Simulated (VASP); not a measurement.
Runs of VASP 6.6.1 on Sm2ZnTe3. The structure is that of space group P6/mmm (No. 191), or close to it. The cells are those of the table. The cell was generated, and may not be a known phase.

```csv
task,cell,k mesh,gap on the mesh (eV),pressure (GPa),relaxed volume (Å³/atom)
single point,"a = 6.951, b = 6.951, c = 4.033 Å, angles 90.0, 90.0, 120.0°, 6 atoms",3 × 3 × 4,none,18.9,-
single point,"a = 8.118, b = 8.118, c = 4.092 Å, angles 90.0, 90.0, 120.0°, 6 atoms",6 × 6 × 10,none,0.2,-
relaxation of cell and atoms,"relaxed from a = 8.101, b = 8.101, c = 4.104 Å, angles 90.0, 90.0, 120.0°, 6 atoms",6 × 6 × 10,none,0.0,39.12
relaxation of cell and atoms,"relaxed from a = 6.951, b = 6.951, c = 4.033 Å, angles 90.0, 90.0, 120.0°, 6 atoms",3 × 3 × 4,none,0.0,(a)
single point,"a = 8.101, b = 8.101, c = 4.104 Å, angles 90.0, 90.0, 120.0°, 6 atoms",3 × 3 × 4,none,0.2,-
```

Alike in all rows: level PBE; potentials or basis VASP PAW PBE potentials, release 64 (Sm_3, Zn, Te), 4f in core; no spin polarisation; cutoff (eV) 500; smearing gaussian 0.1 eV.

Question: Estimate the missing entries.

Answer: (a) 39.04.

Caveats: some runs use coarse meshes; spin-orbit coupling is left out, which moves the levels of the heavy elements; the 4f electrons are frozen in the core, so they carry no moment and show no levels; the volume moved by over 15 % at a fixed basis, so the end points are rough (at least some runs).

A k mesh can miss the band edges, and the runs leave out spin-orbit coupling on Sm, Te.

A gap of «none» marks levels without a gap at the run's occupations.

Wall-clock times with 6 atoms in the input: PBE single point (3 runs), 48 s to 4.4 min each; PBE cell relaxation (2 runs), 3.7 to 9.8 min each. They ran on one MPI rank of AMD EPYC 7R13 (Zen 3). Launch command: `mpirun -np 1 vasp_std > vasp.out`. The times give a sense of scale, and aren't a controlled comparison. The hosts were shared with other jobs.
